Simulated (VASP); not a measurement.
# Sc12H (a cell with a defect): single point with PBE+D3(BJ)

System: Sc12H (a cell with a defect).

```
Sc H
1.0
     6.62000    0.00000    0.00000
    -4.96500    8.59963    0.00000
     0.00000    0.00000    5.27614
Sc H
12 1
Direct
  0.00137 0.99888 0.99923
  0.16387 0.21989 0.49919
  0.00340 0.33488 0.99920
  0.16850 0.55282 0.49927
  0.99888 0.66668 0.99937
  0.17277 0.89543 0.49926
  0.50106 0.99952 0.99923
  0.66995 0.22295 0.49919
  0.50127 0.33285 0.99918
  0.65770 0.55177 0.49925
  0.49826 0.66482 0.99925
  0.66755 0.88864 0.49924
  0.99941 0.66813 0.49913
```

| Item | Value |
| --- | --- |
| Program | VASP 6.6.1 |
| Task | single point |
| Functional | PBE |
| Dispersion | D3(BJ) |
| Potentials or basis | VASP PAW PBE potentials, release 64 (Sc_sv, H) |
| Cutoff | 520 eV |
| k mesh | 3 × 2 × 3 |
| Occupations | gaussian, width 0.15 eV |
| Spin | no spin polarisation |

The pressure is -2.8 GPa, the largest force is 0.033 eV/Å and the band gap on the k mesh is zero (an odd number of electrons rules out a gap without spin polarisation). The dispersion energy per atom is -0.362 eV.

Forces on the atoms (eV/Å):
```
Sc  -0.012 -0.009  0.000
Sc   0.007 -0.006  0.000
Sc  -0.016 -0.012  0.000
Sc   0.004 -0.001  0.000
Sc   0.026 -0.005  0.000
Sc   0.002  0.033  0.000
Sc  -0.018  0.008  0.000
Sc  -0.012 -0.007  0.000
Sc  -0.022  0.016  0.001
Sc   0.023  0.005  0.000
Sc   0.011  0.008  0.000
Sc  -0.007 -0.003  0.000
H    0.012 -0.027 -0.002
```

Stress tensor (GPa, compression positive):
```
-2.15 -0.02  0.00
-0.02 -2.11  0.00
 0.00  0.00 -4.23
```

Levels at points of the mesh, in eV from the Fermi level:
| k point | band 62 | band 63 | band 64 | band 65 | band 66 | band 67 | band 68 | band 69 | band 70 | band 71 |
| --- | --- | --- | --- | --- | --- | --- | --- | --- | --- | --- |
| (0.00, 0.00, 0.00) | -0.55 | -0.54 | -0.52 | -0.47 | -0.42 | -0.28 | -0.27 | 0.01 | 0.12 | 0.38 |
| (0.00, 0.50, 0.00) | -0.58 | -0.56 | -0.53 | -0.49 | -0.28 | -0.28 | -0.27 | -0.02 | 0.03 | 0.83 |

It took 11 min on 1 thread of Intel Xeon 8481C, with other jobs on the host, peak memory 0.48 GiB.

Caveat: the k points lie up to 0.40 Å⁻¹ apart, too coarse for converged energies and pressures of a metal.
